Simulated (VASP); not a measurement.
Input of a VASP 6.6.1 run:

The input INCAR:

```
ALGO     = Normal         # electronic algorithm
EDIFF    = 1E-7           # SCF threshold, eV
ENCUT    = 520            # plane-wave cutoff, eV
GGA      = PS             # functional
ISIF     = 2              # what is computed and relaxed
ISMEAR   = 0              # smearing method
LASPH    = True           # aspherical terms in the spheres
LCHARG   = False          # write CHGCAR
LREAL    = False          # projectors in reciprocal space
LWAVE    = False          # write WAVECAR
NBANDS   = 20             # bands
NELM     = 100            # most SCF steps
PREC     = Accurate       # precision mode
SIGMA    = 0.05           # smearing width, eV
```

The input KPOINTS:

```
k-points
0
Gamma
  9 9 9
```

File POSCAR:

```
ScHO2
1.0
    1.6165890435      0.9333381194      4.5309241552
   -1.6165890435      0.9333381194      4.5309241552
    0.0000000000     -1.8666762389      4.5309241552
Sc H O
1 1 2
Direct
    0.0000000000      0.0000000000      0.0000000000
    0.3965084779      0.5277304698      0.5757610523
    0.5897010000      0.5897010000      0.5897010000
    0.4102990000      0.4102990000      0.4102990000
```

Potentials or basis: VASP PAW PBE potentials, release 64 (Sc_sv, H, O).

Command:

```console
$ cat potpaw_PBE.64/Sc_sv/POTCAR potpaw_PBE.64/H/POTCAR potpaw_PBE.64/O/POTCAR > POTCAR
$ mpirun -np 1 vasp_std > vasp.out
```

(1) Predict the largest force.

(2) Estimate the pressure.

(3) Estimate the band gap on the k mesh.

Answers

(1) 1.632 eV/Å.

(2) -6.1 GPa.

(3) 3.84 eV (least direct gap 4.29 eV).

Caveat: the cell differs from its parent crystal (atom 2 (H) moved by (-0.300, +0.000) A along [1 1 0] and z); the cell stands under tension; the PAW data sets were made with another functional, which shifts forces and pressure a little.

Cost: the PBEsol single point behind this (4 atoms in its input) took 3.8 min (wall time) on one MPI rank of Intel Xeon 6975P-C (Granite Rapids). The host was shared with other jobs, which can slow a run.
